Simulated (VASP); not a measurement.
Runs of VASP 6.6.1 on V. The structure is that of space group Im-3m (No. 229), or close to it. The cells are those of the table. 

```csv
task,cell,k mesh,gap on the mesh (eV),pressure (GPa),relaxed volume (Å³/atom)
single point,"a = 2.583 Å, angles 109.5°, 1 atom",8 × 8 × 8,none,(a),-
single point,"a = 2.534 Å, angles 109.5°, 1 atom",20 × 20 × 20,none,0.4,-
relaxation of cell and atoms,"relaxed from a = 2.539 Å, angles 109.5°, 1 atom",20 × 20 × 20,none,0.0,12.56
relaxation of cell and atoms,"relaxed from a = 2.583 Å, angles 109.5°, 1 atom",10 × 10 × 10,none,-0.2,12.64
```

Alike in all rows: level LDA; potentials or basis VASP PAW LDA potentials, release 64 (V_sv); no spin polarisation; cutoff (eV) 500; smearing gaussian 0.1 eV.

Question: Estimate the missing entries.

Answer: (a) -11.7.

Caveats: some runs use coarse meshes.

A gap of «none» marks levels without a gap at the run's occupations.

Wall-clock times: LDA single point (2 runs), 4.2 to 21 s each; LDA cell relaxation (2 runs), 11 to 25 s each. They ran on one MPI rank of Intel Xeon (Emerald Rapids) or Intel Xeon 8481C. Each time covers all that its run computed. The hosts were shared with other jobs, which can slow a run.
